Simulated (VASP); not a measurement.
Input of a VASP 6.6.1 run:

Contents of INCAR:

```
PREC     = Accurate       # precision mode
ENCUT    = 520            # plane-wave cutoff, eV
EDIFF    = 1E-6           # SCF threshold, eV
ISMEAR   = -1             # smearing method
SIGMA    = 0.01           # smearing width, eV
LREAL    = Auto         
LASPH    = True           # aspherical terms in the spheres
NELM     = 120            # most SCF steps
ALGO     = Normal         # electronic algorithm
ISIF     = 2              # what is computed and relaxed
LWAVE    = False          # write WAVECAR
LCHARG   = False          # write CHGCAR
GGA      = CA             # functional
NBANDS   = 89             # bands
GGA_COMPAT= False
```

KPOINTS

```
Automatic mesh
0
Gamma
  1 1 1
  0.25 0.25 0.25
```

Contents of POSCAR:

```
Si16C16O
1.0
   -4.3797050000      4.3797050000     -4.3797050000
    4.3797050000      4.3797050000      4.3797050000
    4.3797050000     -4.3797050000     -4.3797050000
Si C O
16 16 1
Direct
   -0.0002374900     -0.0062377300      0.7409393600
    0.0029731000      0.2395319000      0.4960150300
    0.0408034500      0.4937516900      0.2819895500
    0.0027978200      0.7510304500     -0.0080391200
    0.2590043500      0.0008929100      0.5002083700
    0.2548266800      0.2395055700      0.2441253800
    0.2502186300      0.4938033900     -0.0084746100
    0.2571898100      0.7480458800      0.7502334000
    0.4997700000     -0.0062157700      0.2409565200
    0.4935065000      0.2365589800     -0.0132704200
    0.5036916200      0.4938342000      0.7448738800
    0.5090185400      0.7480088300      0.4983136300
    0.7519091300     -0.0133087500     -0.0068924900
    0.7455561900      0.2365070100      0.7346716800
    0.7504096900      0.4938009800      0.4914457700
    0.7507577100      0.7510224100      0.2439472600
    0.0035251100     -0.0021257200     -0.0100660100
    0.0008426200      0.2436714300      0.7442457200
    0.0068464200      0.4937528400      0.5043331000
    0.0095708200      0.7947187300      0.2507495000
    0.2446830800     -0.0102930700      0.7406394200
    0.2556260300      0.2480992600      0.4967803100
    0.2630595000      0.4937085600      0.2479238800
    0.2509157400      0.7438961400     -0.0056888600
    0.4994408600     -0.0102964700      0.4858737000
    0.5030934700      0.2437076000      0.2420357400
    0.4996454300      0.4938103200     -0.0065502000
    0.5013358400      0.7395960800      0.7424861000
    0.7487545500     -0.0021002000      0.2447156900
    0.7087018800      0.1929625000     -0.0501163900
    0.7523197600      0.4937766800      0.7409340000
    0.7531228400      0.7438507600      0.4920720400
   -0.1393520500      0.4938043100      0.1023875700
```

Potentials or basis: VASP PAW LDA potentials, release 64 (Si, C, O).

Launch:

```bash
$ cat potpaw_LDA.64/Si/POTCAR potpaw_LDA.64/C/POTCAR potpaw_LDA.64/O/POTCAR > POTCAR
$ mpirun -np 1 vasp_std > vasp.out
```

(1) What does it give for the largest force?

(2) Predict the pressure.

(3) Estimate the band gap on the k mesh.

Answers

(1) 0.144 eV/Å.

(2) -0.3 GPa.

(3) 1.53 eV.

Caveat: the k points lie up to 1.01 Å⁻¹ apart, too coarse for converged energies, forces and pressures.

The LDA single point behind this (33 atoms in its input) needed 97 s of wall time on one MPI rank of Intel Xeon (Emerald Rapids). The host was shared, so the time is rough.
